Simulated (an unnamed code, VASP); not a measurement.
## Ni in VASP and in the unnamed code

Contents of INCAR:

```
ALGO     = Normal         # electronic algorithm
DIPOL    = 0.5 0.5 0.500
EDIFF    = 1E-7           # SCF threshold, eV
ENCUT    = 520            # plane-wave cutoff, eV
GGA      = PS             # functional
IDIPOL   = 3            
ISIF     = 2              # what is computed and relaxed
ISMEAR   = -1             # smearing method
ISPIN    = 2              # spin polarisation
LASPH    = T              # aspherical terms in the spheres
LCHARG   = F              # write CHGCAR
LDIPOL   = T            
LMAXMIX  = 4              # l up to which the mixer works
LORBIT   = 11             # projections on sites
LREAL    = F              # projectors in reciprocal space
LWAVE    = F              # write WAVECAR
MAGMOM   = 1 1 1 1 1      # initial moments
NBANDS   = 37             # bands
NELM     = 150            # most SCF steps
PREC     = Accurate       # precision mode
SIGMA    = 0.05           # smearing width, eV
```

KPOINTS

```
k-points
0
Gamma
  15 15 1
```

Contents of POSCAR:

```
Ni
1.0
    2.4483042280      0.0000000000      0.0000000000
   -1.2241521140      2.1202936576      0.0000000000
    0.0000000000      0.0000000000     23.9961000000
Ni
5
Direct
    0.3333333335      0.1666666665      0.3333869226
    0.6666666665      0.8333333335      0.4166934611
    0.9999999995      0.5000000005      0.4999999996
    0.3333333335      0.1666666665      0.5833065389
    0.6666666665      0.8333333335      0.6666130774
```

Input for the unnamed code:

```yaml
crystal:
  lattice:
    - [2.448304228, 0.0, 0.0]
    - [-1.224152114, 2.1202936576, 0.0]
    - [0.0, 0.0, 23.9961]
  atoms:
    - { symbol: Ni, position: [0.3333333335, 0.1666666665, 0.3333869226], spin: 1.0 }
    - { symbol: Ni, position: [0.6666666665, 0.8333333335, 0.4166934611], spin: 1.0 }
    - { symbol: Ni, position: [0.9999999995, 0.5000000005, 0.4999999996], spin: 1.0 }
    - { symbol: Ni, position: [0.3333333335, 0.1666666665, 0.5833065389], spin: 1.0 }
    - { symbol: Ni, position: [0.6666666665, 0.8333333335, 0.6666130774], spin: 1.0 }
magnetization:
  spin_polarized: true
kpoints:
  mp_grid: { grid: [15, 15, 1] }
scf:
  occupations: { method: fermi_dirac, width: 0.05 }
hamiltonian:
  xc: pbesol
  pseudopotentials: { kind: paw }
output:
  forces: true
  stress: true
  eigenvalues: true
  populations: true
efield:
  axis: 3
  amplitude: 0
  dipole_correction: true
```

Alike in both runs: task single point; functional PBEsol; k mesh 15 × 15 × 1; occupations fermi-dirac, width 0.05 eV; collinear spin.

|  | VASP | unnamed code |
| --- | --- | --- |
| version | VASP 6.6.1 | unnamed code |
| potentials or method | VASP PAW PBE potentials, release 64 (Ni) | PAW with the unnamed code's default frozen-core files, scalar-relativistic |
| plane-wave cutoff (eV) | 520 | 420 |
| valence electrons in the cell | 50 | 90 |

```csv
,VASP,unnamed code,unnamed code less VASP
rms of the force components (eV/Å),0.081,0.081,+0.0001
net moment per atom (μB),0.67,0.67,+0.008
size of the moment on the site where the two differ most (μB),0.65,0.69,+0.040
```

VASP's potentials were made for PBE, not for PBEsol. Site moments also hang on the region over which each program counts them. Atom by atom the forces differ by 0.001 eV/Å (rms over components). With one functional, cell and mesh, what is left measures potentials, basis and numerics. VASP's potentials hold 50 valence electrons a cell and the unnamed code's 90, so a difference there can come from the potentials and not from the codes.

Run times:

|  | VASP | unnamed code |
| --- | --- | --- |
| wall time | not given | 30 s |
| run on | 1 core | 3 threads |
| processor | Intel Xeon 6975P-C (Granite Rapids) | Arm Neoverse V2 |
| launch command | `mpirun -np 1 vasp_std > vasp.out` | `dft run input.yaml --threads 3 --pin off --max-ram 9216MiB --backend cpu --events-out ev --progress --plain --runs-dir out` |

Each run was timed once on a host shared with other jobs, which can slow it. A run may also have computed things that aren't shown. The unnamed code was a development build. These times show the scale of the cost.
